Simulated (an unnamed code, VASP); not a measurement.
**AgCl: VASP beside the unnamed code**

INCAR

```
SYSTEM = AgCl
  PREC = Accurate
  ENCUT = 520
  EDIFF = 1E-7
  ISMEAR = -1
  SIGMA = 0.03
  LREAL = .FALSE.
  LASPH = .TRUE.
  NELM = 80
  ALGO = Normal
  ISIF = 2
  LWAVE = .FALSE.
  LCHARG = .FALSE.
  GGA = PS
  NBANDS = 26
```

KPOINTS

```
regular mesh
0
G
  9 9 8
  0 0 0
```

POSCAR

```
AgCl
1.0
    1.8456240398     -5.4814969051      0.0000000000
    1.8456240398      5.4814969051      0.0000000000
    0.0000000000      0.0000000000      3.8710033171
Ag Cl
2 2
Direct
    0.3965554000      0.6034446000      0.7500000000
    0.6034446000      0.3965554000      0.2500000000
    0.8654487300      0.1345512700      0.2500000000
    0.1345512700      0.8654487300      0.7500000000
```

Input for the unnamed code:

```yaml
crystal:
  lattice:
    - [1.8456240398, -5.4814969051, 0.0]
    - [1.8456240398, 5.4814969051, 0.0]
    - [0.0, 0.0, 3.8710033171]
  atoms:
    - { symbol: Ag, position: [0.3965554, 0.6034446, 0.75] }
    - { symbol: Ag, position: [0.6034446, 0.3965554, 0.25] }
    - { symbol: Cl, position: [0.86544873, 0.13455127, 0.25] }
    - { symbol: Cl, position: [0.13455127, 0.86544873, 0.75] }
kpoints:
  mp_grid: { grid: [9, 9, 8] }
  band_path:
    path:
      - [0.0, 0.0, 0.0]
      - [-0.5, 0.5, 0.0]
      - [-0.2783418463, 0.7216581537, 0.0]
      - [0.2783418463, 0.2783418463, 0.0]
      - [0.0, 0.0, 0.0]
      - [0.0, 0.0, 0.5]
      - [0.2783418463, 0.2783418463, 0.5]
      - [-0.2783418463, 0.7216581537, 0.5]
      - [-0.5, 0.5, 0.5]
    npoints: 5
scf:
  occupations: { method: fermi_dirac, width: 0.03 }
hamiltonian:
  xc: pbesol
  pseudopotentials: { kind: all_electron, lapw: { basis_error: 0.001 } }
output:
  forces: true
  stress: true
  eigenvalues: true
```

Change from the starting cell: volume scaled by 0.96.

Alike in both runs: task single point; functional PBEsol; k mesh 9 × 9 × 8; occupations fermi-dirac, width 0.03 eV; no spin polarisation.

|  | VASP | unnamed code |
| --- | --- | --- |
| version | VASP 6.6.1 | unnamed code |
| potentials or method | VASP PAW PBE potentials, release 64 (Ag, Cl), cutoff 520 eV | all-electron LAPW, scalar-relativistic |

VASP gave:

```
pressure (GPa)                                                : -0.9
traceless stress, the component that is largest in VASP (GPa) : -0.16
rms of the force components (eV/Å)                            : 0.018
```

Problem. What did the unnamed code give for the same quantities?

Solution. Pressure (GPa): -0.7; traceless stress, the component that is largest in VASP (GPa): -0.14; rms of the force components (eV/Å): 0.018.

VASP's potentials were made for PBE, not for PBEsol. Atom by atom the forces differ by 0.001 eV/Å (rms over components). The unnamed code ran all-electron here, and VASP with PAW potentials.

Time and hardware:

|  | VASP | unnamed code |
| --- | --- | --- |
| wall time | not given | 92 s |
| run on | 1 core | 1 thread |
| processor | Intel Xeon 8259CL | Arm Neoverse V2 |
| launch command | `mpirun -np 1 vasp_std > vasp.out` | `dft run input.yaml --threads 1 --pin off --max-ram 6144MiB --backend cpu --events-out ev --progress --plain --runs-dir out` |

Each time is that of a single run on a shared host, so it is rough. A run may also have computed things that aren't shown. The unnamed code was a development build.
